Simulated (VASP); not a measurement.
# Te2As (P4_2/mnm) in VASP: further runs

Runs on Te2As. Level: r2SCAN. Tasks: single point.

Everything below comes from runs of VASP 6.6.1. Logs are shortened: lines on timing, memory, paths and dates and some standing lists are left out, and cuts for length are marked.

### 1 The cell of the first run

The structure is tetragonal, space group P4_2/mnm (No. 136). Conventional cell: a = 6.587 Å, b = 6.587 Å, c = 4.243 Å, α = 90.00°, β = 90.00°, γ = 90.00°. Within 3.7 Å of Te (site symmetry m2m) lie 3 As at 2.79 to 2.85 Å and 1 Te at 3.61 Å. Within 3.7 Å of As (site symmetry mmm) lie 6 Te at 2.79 to 2.85 Å.

### 2 Single point, r2SCAN

Input file POSCAR:

```
Te2As
1.0
    6.5871243169      0.0000000000      0.0000000000
    0.0000000000      6.5871243169      0.0000000000
    0.0000000000      0.0000000000      4.2427733683
Te As
4 2
Direct
    0.3060000000      0.3060000000      0.0000000000
    0.1940000000      0.8060000000      0.5000000000
    0.6940000000      0.6940000000      0.0000000000
    0.8060000000      0.1940000000      0.5000000000
    0.0000000000      0.0000000000      0.0000000000
    0.5000000000      0.5000000000      0.5000000000
```

Input file INCAR.step1:

```
PREC = Accurate
ENCUT = 550
ISMEAR = 0
SIGMA = 0.1
LREAL = F
LASPH = T
NELM = 120
NBANDS = 26
GGA = PE
ALGO = Normal
EDIFF = 1E-5
LWAVE = T
LCHARG = F
GGA_COMPAT = F
```

Input file INCAR.step2:

```
PREC = Accurate
ENCUT = 550
EDIFF = 1E-6
ISMEAR = 0
SIGMA = 0.1
LREAL = F
LASPH = T
NELM = 120
ALGO = Normal
ISIF = 2
LWAVE = F
LCHARG = F
METAGGA = R2SCAN
LMIXTAU = T
NBANDS = 26
ISTART = 1
GGA_COMPAT = F
```

Input file KPOINTS:

```
regular mesh
0
Gamma
  4 4 4
```

Potentials or basis: VASP PAW PBE potentials, release 64 (Te, As).

Launch:

```bash
$ cat potpaw_PBE.64/Te/POTCAR potpaw_PBE.64/As/POTCAR > POTCAR
$ cp INCAR.step1 INCAR
$ mpirun -np 1 vasp_std > vasp.out
$ cp INCAR.step2 INCAR
$ mpirun -np 1 vasp_std > vasp.out
```

OUTCAR:

```text
PREC = Accurate
   ENCUT = 550
   EDIFF = 1E-6
   ISMEAR = 0
   LREAL = F
   LASPH = T
   NELM = 120
   ISIF = 2
   METAGGA = R2SCAN
   ISTART = 1

 ion  position               nearest neighbor table
   1  0.306  0.306  0.000-   6 2.79   6 2.79   5 2.85   3 3.61
   2  0.194  0.806  0.500-   5 2.79   5 2.79   6 2.85   4 3.61
   3  0.694  0.694  0.000-   6 2.79   6 2.79   5 2.85   1 3.61
   4  0.806  0.194  0.500-   5 2.79   5 2.79   6 2.85   2 3.61
   5  0.000  0.000  0.000-   2 2.79   4 2.79   2 2.79   4 2.79   3 2.85   1 2.85
   6  0.500  0.500  0.500-   1 2.79   3 2.79   1 2.79   3 2.79   2 2.85   4 2.85

  LATTYP: Found a simple tetragonal cell.
 ALAT       =     6.5871243169
 C/A-ratio  =     0.6441010013

  Lattice vectors:

 A1 = (   6.5871243169,   0.0000000000,   0.0000000000)
 A2 = (   0.0000000000,   6.5871243169,   0.0000000000)
 A3 = (   0.0000000000,   0.0000000000,   4.2427733683)

Analysis of symmetry for initial positions (statically):
=====================================================================
 Subroutine PRICEL returns:
 Original cell was already a primitive cell.

 Routine SETGRP: Setting up the symmetry group for a
 simple tetragonal supercell.

 Subroutine GETGRP returns: Found 16 space group operations
 (whereof  8 operations were pure point group operations)
 out of a pool of 16 trial point group operations.

The static configuration has the point symmetry D_2h.
 The point group associated with its full space group is D_4h.

Analysis of symmetry for dynamics (positions and initial velocities):
=====================================================================
 Subroutine PRICEL returns:
 Original cell was already a primitive cell.

 Routine SETGRP: Setting up the symmetry group for a
 simple tetragonal supercell.

 Subroutine GETGRP returns: Found 16 space group operations
 (whereof  8 operations were pure point group operations)
 out of a pool of 16 trial point group operations.

The dynamic configuration has the point symmetry D_2h.
 The point group associated with its full space group is D_4h.

 Subroutine INISYM returns: Found 16 space group operations
 (whereof  8 operations are pure point group operations),
 and found     1 'primitive' translations

----------------------------------------------------------------------------------------

                                     Primitive cell

  volume of cell :     184.0948

  direct lattice vectors                    reciprocal lattice vectors
     6.587124317  0.000000000  0.000000000     0.151811314  0.000000000  0.000000000
     0.000000000  6.587124317  0.000000000     0.000000000  0.151811314  0.000000000
     0.000000000  0.000000000  4.242773368     0.000000000  0.000000000  0.235694889

  length of vectors
     6.587124317  6.587124317  4.242773368     0.151811314  0.151811314  0.235694889

  position of ions in fractional coordinates (direct lattice)
     0.306000000  0.306000000  0.000000000
     0.194000000  0.806000000  0.500000000
     0.694000000  0.694000000  0.000000000
     0.806000000  0.194000000  0.500000000
     0.000000000  0.000000000  0.000000000
     0.500000000  0.500000000  0.500000000

  ion indices of the primitive-cell ions
   primitive index   ion index
                 1           1
                 2           2
                 3           3
                 4           4
                 5           5
                 6           6

----------------------------------------------------------------------------------------

 KPOINTS: regular mesh

Automatic generation of k-mesh.
 Grid dimensions read from file:
 generate k-points for:    4    4    4

 Generating k-lattice:

  Cartesian coordinates                     Fractional coordinates (reciprocal lattice)
     0.037952829  0.000000000  0.000000000     0.250000000  0.000000000  0.000000000
     0.000000000  0.037952829  0.000000000     0.000000000  0.250000000  0.000000000
     0.000000000  0.000000000  0.058923722     0.000000000  0.000000000  0.250000000

  Length of vectors
     0.037952829  0.037952829  0.058923722

  Shift w.r.t. Gamma in fractional coordinates (k-lattice)
     0.000000000  0.000000000  0.000000000

 Subroutine IBZKPT returns following result:
 ===========================================

 Found     18 irreducible k-points:

 Following reciprocal coordinates:
            Coordinates               Weight
  0.000000  0.000000  0.000000      1.000000
  0.250000  0.000000  0.000000      4.000000
  0.500000  0.000000  0.000000      2.000000
  0.250000  0.250000  0.000000      4.000000
  0.500000  0.250000  0.000000      4.000000
  0.500000  0.500000  0.000000      1.000000
[... 10 lines left out ...]
  0.500000  0.250000  0.500000      4.000000
  0.500000  0.500000  0.500000      1.000000
   k-points           NKPTS =     18   k-points in BZ     NKDIM =     18   number of bands    NBANDS=     26
   number of dos      NEDOS =    301   number of ions     NIONS =      6
   total plane-waves  NPLWV =  80000
   dimension x,y,z NGX =    50 NGY =   50 NGZ =   32
   dimension x,y,z NGXF=   100 NGYF=  100 NGZF=   64
   ions per type =               4   2
   NGX,Y,Z   is equivalent  to a cutoff of  12.62, 12.62, 12.54 a.u.
   NGXF,Y,Z  is equivalent  to a cutoff of  25.24, 25.24, 25.08 a.u.
 SYSTEM =  unknown system
   PREC   = accura    normal or accurate (medium, high low for compatibility)
   ISTART =      1    job   : 0-new  1-cont  2-samecut
   ICHARG =      0    charge: 1-file 2-atom 10-const
   ISPIN  =      1    spin polarized calculation?
   LNONCOLLINEAR =      F non collinear calculations
   LSORBIT =      F    spin-orbit coupling
   LASPH  =      T    aspherical Exc in radial PAW
   ENCUT  =  550.0 eV  40.42 Ry    6.36 a.u.  12.60 12.60  8.11*2*pi/ulx,y,z
   NELM   =    120;   NELMIN=  2; NELMDL=  0     # of ELM steps
   EDIFF  = 0.1E-05   stopping-criterion for ELM
   LREAL  =      F    real-space projection
   EDIFFG = 0.1E-04   stopping-criterion for IOM
   NSW    =      0    number of steps for IOM
   IBRION =     -1    ionic relax: 0-MD 1-quasi-New 2-CG
   NFREE  =      0    steps in history (QN), initial steepest desc. (CG)
   ISIF   =      2    stress and relaxation
   ISYM   =      2    0-nonsym 1-usesym 2-fastsym
   POTIM  = 0.5000    time-step for ionic-motion
   TEBEG  =    0.0;   TEEND  =   0.0 temperature during run
   PSTRESS=    0.0 pullay stress
   NELECT =      34.0000    total number of electrons
   NUPDOWN=      -1.0000    fix difference up-down
   EMIN   =  10.00;   EMAX   =-10.00  energy-range for DOS
   EFERMI =   0.00;   METHOD = LEGACY
   ISMEAR =     0;   SIGMA  =   0.10  broadening in eV -4-tet -1-fermi 0-gaus
   EFERMI_NEDOS =   21; number of points for ismear=-14 and -15
   IALGO  =     38    algorithm
   IMIX   =      4    mixing-type and parameters
     AMIX     =   0.40;   BMIX     =  1.00
     AMIX_MAG =   1.60;   BMIX_MAG =  1.00
  volume/ion in A,a.u.               =      30.68       207.06
  Fermi-wavevector in a.u.,A,eV,Ry     =   0.932296  1.761785 11.825862  0.869176
  Thomas-Fermi vector in A             =   2.058879
   LORBIT       =      0    0 simple, 1 ext, 2 COOP (PROOUT), +10 PAW based schemes
   METAGGA = R2SCAN    functional components
   LHFCALC =     F    Hartree Fock is set to
   AEXX    =    0.0000 exact exchange contribution
   IVDW    =     0    specifies the selected vdW correction
   LEPSILON=     F    determine dielectric tensor
   LRPA    =     F    only Hartree local field effects (RPA)
 non-spin polarized calculation
 Gauss-broadening in eV      SIGMA  =   0.10
  energy-cutoff  :      550.00
  volume of cell :      184.09
 maximum number of plane-waves:      5412
   NGX = 25   NGY = 25   NGZ = 17

 number of electron      34.0000001 magnetization

 Free energy of the ion-electron system (eV)
  ---------------------------------------------------
  ext. energy  EPLUGINS =         0.00000000
  ---------------------------------------------------
  free energy    TOTEN  =      -129.03143094 eV

  energy without entropy =     -128.97908241  energy(sigma->0) =     -129.00525667

 E-fermi :   4.8066     XC(G=0):  -9.5352

 val. band max:        4.7839012746   @ k =   0.2500   0.2500   0.5000
 cond. band min:       4.8071981638   @ k =   0.2500   0.2500   0.2500
 fundamental gap:      0.0232968891
 Fermi energy:         4.8066428416

 k-point     1 :       0.0000    0.0000    0.0000
  band No.  band energies     occupation
      1      -9.5947      2.00000
      2      -8.0556      2.00000
      3      -6.4411      2.00000
      4      -6.4411      2.00000
      5      -4.8464      2.00000
      6      -2.6117      2.00000
[... 18 lines left out ...]
     25      10.2991      0.00000
     26      11.0620      0.00000

 k-point     2 :       0.2500    0.0000    0.0000
  band No.  band energies     occupation
      1      -9.4476      2.00000
      2      -8.4381      2.00000
      3      -6.3397      2.00000
      4      -6.1551      2.00000
      5      -4.7971      2.00000
      6      -3.2134      2.00000
[... 18 lines left out ...]
     25      10.9988      0.00000
     26      11.4629      0.00000

 k-point     3 :       0.5000    0.0000    0.0000
  band No.  band energies     occupation
      1      -9.0292      2.00000
      2      -9.0292      2.00000
      3      -6.1194      2.00000
      4      -6.1194      2.00000
      5      -4.2017      2.00000
      6      -4.2017      2.00000
[... 398 lines left out ...]
 k-point    17 :       0.5000    0.2500    0.5000
  band No.  band energies     occupation
      1      -7.6299      2.00000
      2      -7.6299      2.00000
      3      -6.6145      2.00000
      4      -6.6145      2.00000
      5      -5.4398      2.00000
      6      -5.4398      2.00000
[... 18 lines left out ...]
     25      10.2985      0.00000
     26      10.2985      0.00000

 k-point    18 :       0.5000    0.5000    0.5000
  band No.  band energies     occupation
      1      -7.6630      2.00000
      2      -7.6630      2.00000
      3      -6.1261      2.00000
      4      -6.1261      2.00000
      5      -6.0239      2.00000
      6      -6.0239      2.00000
[... 18 lines left out ...]
     25      10.5153      0.00000
     26      10.5155      0.00000

------------------------ aborting loop because EDIFF is reached ----------------------------------------

  FORCE on cell =-STRESS in cart. coord.  units (eV):
  Direction    XX          YY          ZZ          XY          YZ          ZX
  --------------------------------------------------------------------------------------
  -------------------------------------------------------------------------------------
  Total        1.5306890      1.5306890      2.4992783     -0.0000000      0.0000000      0.0000000
  in kB       13.3215880     13.3215880     21.7512210     -0.0000000      0.0000000      0.0000000
  external PRESSURE =      16.1314657 kB  Pullay stress =       0.0000000 kB

 VOLUME and BASIS-vectors are now :
 -----------------------------------------------------------------------------
  energy-cutoff  :      550.00
  volume of cell :      184.09
      direct lattice vectors                 reciprocal lattice vectors
     6.587124317  0.000000000  0.000000000     0.151811314  0.000000000  0.000000000
     0.000000000  6.587124317  0.000000000     0.000000000  0.151811314  0.000000000
     0.000000000  0.000000000  4.242773368     0.000000000  0.000000000  0.235694889

 POSITION                                       TOTAL-FORCE (eV/Angst)
 -----------------------------------------------------------------------------------
      2.01566      2.01566      0.00000        -0.344885     -0.344885      0.000000
      1.27790      5.30922      2.12139         0.344885     -0.344885      0.000000
      4.57146      4.57146      0.00000         0.344885      0.344885      0.000000
      5.30922      1.27790      2.12139        -0.344885      0.344885      0.000000
      0.00000      0.00000      0.00000         0.000000      0.000000      0.000000
      3.29356      3.29356      2.12139         0.000000      0.000000      0.000000
 -----------------------------------------------------------------------------------
    total drift:                                0.000000     -0.000000      0.000000

  FREE ENERGIE OF THE ION-ELECTRON SYSTEM (eV)
  ---------------------------------------------------
  free  energy   TOTEN  =      -129.0314309364 eV

  energy  without entropy=     -128.9790824120  energy(sigma->0) =     -129.00525667
```

Run time: 6.9 min. Hardware: 1 thread of Oxide Virtual Turin-like, shared host; peak memory 0.31 GiB.

Results:

```
Free energy            : -129.0314 eV
Pressure               : 1.6 GPa
Largest force          : 0.488 eV/Å
Band gap on the k mesh : zero (bands 17 and 18 overlap by 1.17 eV)
```

Forces in eV/Å, atoms in the order of the input:
```
Te  -0.345 -0.345  0.000
Te   0.345 -0.345  0.000
Te   0.345  0.345  0.000
Te  -0.345  0.345  0.000
As   0.000  0.000  0.000
As   0.000  0.000  0.000
```

Caveat: the k points lie up to 0.37 Å⁻¹ apart, too coarse for converged energies and pressures of a metal; the PAW data sets were made with another functional, which shifts forces and pressure a little; spin-orbit coupling is left out, which moves the levels of the heavy elements.

(Part 1 of 2 ends here.)

The gap in the log of VASP goes by the Fermi energy; the results here count the filled bands.